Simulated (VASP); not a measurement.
Sb2S, 3 atoms in the cell. The structure is trigonal, space group R-3m (No. 166). The conventional cell has a = 3.952 Å, b = 3.952 Å, c = 16.956 Å, α = 90.00°, β = 90.00°, γ = 120.00°. Sb (site symmetry 3m) has 4 S at 2.94 to 3.80 Å and 9 Sb at 3.00 to 3.95 Å within 4.0 Å. S (site symmetry -3m) has 8 Sb at 2.94 to 3.80 Å and 6 S at 3.95 Å within 4.0 Å. 

```yaml
Program: VASP 6.6.1
Task: single point
Functional: r2SCAN
Potentials_or_basis: VASP PAW PBE potentials, release 64 (Sb, S)
Cutoff: 520 eV
k_mesh: 12 × 12 × 12
Occupations: gaussian, width 0.1 eV
Spin: no spin polarisation
Dipole_correction: no
Further_INCAR_settings: ALGO = Normal; EDIFF = 1e-06; NBANDS = 15
```

Potentials or basis: VASP PAW PBE potentials, release 64 (Sb, S).

Run with:

```bash
$ cat potpaw_PBE.64/Sb/POTCAR potpaw_PBE.64/S/POTCAR > POTCAR
$ cp INCAR.step1 INCAR
$ mpirun -np 1 vasp_std > vasp.out
$ cp INCAR.step2 INCAR
$ mpirun -np 1 vasp_std > vasp.out
```

Hardware: 1 thread of Intel(R) Xeon(R) Platinum 8488C (Sapphire Rapids), on a shared host.

Task: Estimate the wall time of this run.

Result: It took 10 min on 1 thread of Intel(R) Xeon(R) Platinum 8488C (Sapphire Rapids), with other jobs on the host, peak memory 0.5 GiB. Counts: k points 189.
